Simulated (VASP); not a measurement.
## HfO2: single point with PBE+D3(BJ)

Crystal: HfO2.

```
CELL_PARAMETERS angstrom
0.00000 2.53668 2.53668
2.53668 0.00000 2.53668
2.53668 2.53668 0.00000
ATOMIC_POSITIONS crystal
Hf 0.00000 0.00000 0.00000
O 0.25000 0.25000 0.25000
O 0.75000 0.75000 0.75000
```

```yaml
Program: VASP 6.6.1
Task: single point
Functional: PBE
Dispersion: D3(BJ)
Potentials_or_basis: VASP PAW PBE potentials, release 64 (Hf_pv, O)
Cutoff: 600 eV
k_mesh: 8 × 8 × 8
Occupations: gaussian, width 0.02 eV
Spin: no spin polarisation
Dipole_correction: no
Further_INCAR_settings: ALGO = Normal; EDIFF = 1e-06; NBANDS = 18
```

| Quantity | Value |
| --- | --- |
| Pressure | -4.1 GPa |
| Band gap on the k mesh | 3.80 eV |
| Dispersion energy per atom | -0.239 eV |

Levels at points of the mesh, in eV from the valence-band top:
| k point | band 8 | band 9 | band 10 | band 11 | band 12 | band 13 | band 14 | band 15 |
| --- | --- | --- | --- | --- | --- | --- | --- | --- |
| (0.00, 0.00, 0.00) | -5.33 | -0.61 | -0.61 | -0.61 | 3.88 | 3.88 | 5.82 | 10.40 |
| (0.50, 0.00, 0.00) | -3.04 | -2.72 | -1.83 | -1.83 | 4.60 | 4.60 | 6.97 | 9.06 |
| (0.50, 0.50, 0.00) | -3.46 | -1.52 | -1.52 | 0.00 | 3.80 | 5.49 | 6.62 | 8.14 |

It took 13 s on 1 thread of Intel Xeon 8481C (shared host), peak memory 0.19 GiB.

Caveat: the cell stands under tension; spin-orbit coupling is left out, which moves the levels of the heavy elements. A k mesh can miss the band edges.
